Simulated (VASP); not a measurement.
Write the native input for VASP 6.6.1 that does the following.

```
Task                   : single point
Functional             : PBE
Potentials or basis    : VASP PAW PBE potentials, release 64 (Si, C)
Cutoff                 : 600 eV
k mesh                 : 8 × 8 × 8
Occupations            : gaussian, width 0.01 eV
Spin                   : no spin polarisation
Dipole correction      : no
Further INCAR settings : ALGO = Normal; EDIFF = 1e-06; NBANDS = 11
```

The structure of SiC lies in POSCAR:

```
SiC
1.0
    0.0000000000      2.2356225527      2.2356225527
    2.2356225527      0.0000000000      2.2356225527
    2.2356225527      2.2356225527      0.0000000000
Si C
1 1
Direct
    0.0000000000      0.0000000000      0.0000000000
    0.2500000000      0.2500000000      0.2500000000
```

One way to write it, as run:

INCAR

```
PREC = Accurate
ENCUT = 600
EDIFF = 1E-6
ISMEAR = 0
SIGMA = 0.01
LREAL = False
LASPH = True
NELM = 120
ALGO = Normal
ISIF = 2
LWAVE = False
LCHARG = False
GGA = PE
NBANDS = 11
GGA_COMPAT = False
```

KPOINTS

```
Automatic mesh
0
Gamma
  8 8 8
```

Potentials or basis: VASP PAW PBE potentials, release 64 (Si, C).

The run is started by

```console
$ cat potpaw_PBE.64/Si/POTCAR potpaw_PBE.64/C/POTCAR > POTCAR
$ mpirun -np 1 vasp_std > vasp.out
```

It gave:

| Item | Value |
| --- | --- |
| Pressure | -11.8 GPa |
| Band gap on the k mesh | 1.42 eV (least direct gap 4.46 eV) |

Caveat: the cell stands under tension.

Run time: 10 s on 1 thread of Intel Xeon 8481C (shared host), peak memory 0.15 GiB.
